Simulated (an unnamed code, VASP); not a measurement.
**Two plane-wave programs on Bi**

```
Bi
1.0
    -4.36085    4.36085    1.46530
     4.36085   -4.36085    1.46530
     4.36085    4.36085   -1.46530
Bi
1
Cartesian
  0.0000 0.0000 0.0000
```

Alike in both runs: task single point; functional PBEsol; k mesh 16 × 16 × 16; occupations gaussian, width 0.1 eV; no spin polarisation.

|  | VASP | unnamed code |
| --- | --- | --- |
| version | VASP 6.6.1 | unnamed code |
| potentials or method | VASP PAW PBE potentials, release 64 (Bi_d) | scalar-relativistic, plane waves, PAW |
| plane-wave cutoff (eV) | 520 | 420 |
| valence electrons in the cell | 15 | 15 |

The unnamed code gave:

```
gap on the k mesh at the Fermi level (eV)                     : none
pressure (GPa)                                                : -0.6
traceless stress, the component that is largest in VASP (GPa) : -0.91
```

Question: Estimate VASP's values.

Answer: gap on the k mesh at the Fermi level (eV): none; pressure (GPa): -0.6; traceless stress, the component that is largest in VASP (GPa): -0.92.

VASP's potentials were made for PBE, not for PBEsol. A gap of «none» marks a metal or a gap that the smearing closes.

Neither program's run includes spin-orbit coupling.

Run times:

|  | VASP | unnamed code |
| --- | --- | --- |
| wall time | not given | 44 s |
| run on | 1 core | 1 thread |
| processor | Intel Xeon 6975P-C (Granite Rapids) | not recorded |
| launch command | `mpirun -np 1 vasp_std > vasp.out` | `dft run input.yaml --threads 1 --pin off --max-ram 1331MiB --backend cpu --events-out ev --progress --plain --runs-dir out` |

Each time is that of a single run on a shared host, so it is rough. A time includes anything else that the run computed. The unnamed code was a development build. These times show the scale of the cost.
